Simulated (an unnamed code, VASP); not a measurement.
Sr: VASP beside the unnamed code

```
Sr
1.0
     4.70924    0.00000    0.00000
    -2.35462    4.07832    0.00000
     0.00000    0.00000    6.45118
Sr
2
Direct
  0.33333 0.66667 0.25000
  0.66667 0.33333 0.75000
```

Alike in both runs: task single point; functional PBE; k mesh 15 × 15 × 8; occupations gaussian, width 0.15 eV; no spin polarisation.

```csv
,VASP,unnamed code
version,VASP 6.6.1,unnamed code
potentials or method,"VASP PAW PBE potentials, release 64 (Sr_sv)","scalar-relativistic, plane waves, PAW"
plane-wave cutoff (eV),520,420
valence electrons in the cell,20,20
```

```csv
,VASP,unnamed code,unnamed code less VASP
gap on the k mesh at the Fermi level (eV),none,none,-
pressure (GPa),-0.9,-0.9,0.00
"traceless stress, the component that is largest in VASP (GPa)",1.59,1.59,-0.002
```

A gap of «none» marks a metal or a gap that the smearing closes.

Cost of the runs:

|  | VASP | unnamed code |
| --- | --- | --- |
| wall time | not given | 16 s |
| run on | 1 core | 1 thread |
| processor | AMD EPYC 9R45 (Zen 5) | Arm Neoverse V1 |
| launch command | `mpirun -np 1 vasp_std > vasp.out` | `dft run input.yaml --threads 1 --pin off --max-ram 2048MiB --backend cpu --events-out ev --progress --plain --runs-dir out` |

Each time is that of a single run on a host shared with other jobs, which can slow it. A time includes anything else that the run computed. The unnamed code was a development build. These times show the scale of the cost.
